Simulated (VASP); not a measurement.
## HfB: single point with PBE

The system is HfB.

```
CELL_PARAMETERS angstrom
0.00000 2.41781 2.41781
2.41781 0.00000 2.41781
2.41781 2.41781 0.00000
ATOMIC_POSITIONS crystal
Hf 0.50000 0.50000 0.50000
B 0.00000 0.00000 0.00000
```

```
Program                : VASP 6.6.1
Task                   : single point
Functional             : PBE
Potentials or basis    : VASP PAW PBE potentials, release 64 (Hf_pv, B)
Cutoff                 : 500 eV
k mesh                 : 8 × 8 × 8
Occupations            : gaussian, width 0.1 eV
Spin                   : no spin polarisation
Dipole correction      : no
Further INCAR settings : ALGO = Normal; EDIFF = 1e-06; NBANDS = 14
```

The pressure is -0.1 GPa and the band gap on the k mesh is zero (an odd number of electrons rules out a gap without spin polarisation).

Levels at points of the mesh, in eV from the Fermi level:
```tsv
k point	band 4	band 5	band 6	band 7	band 8	band 9	band 10	band 11
(0.00, 0.00, 0.00)	-9.18	1.98	1.98	1.98	3.51	3.51	3.51	3.65
(0.50, 0.00, 0.00)	-4.67	-4.54	-1.20	-1.20	5.58	5.58	6.41	7.64
(0.50, 0.50, 0.00)	-6.43	-1.31	-0.84	1.88	1.88	5.32	6.70	6.70
```

It took 12 s on 1 thread of Intel Xeon 8481C (shared host), peak memory 0.16 GiB.

Caveat: spin-orbit coupling is left out, which moves the levels of the heavy elements; an odd number of electrons without spin polarisation forces a metal; a magnetic or distorted state may lie lower.
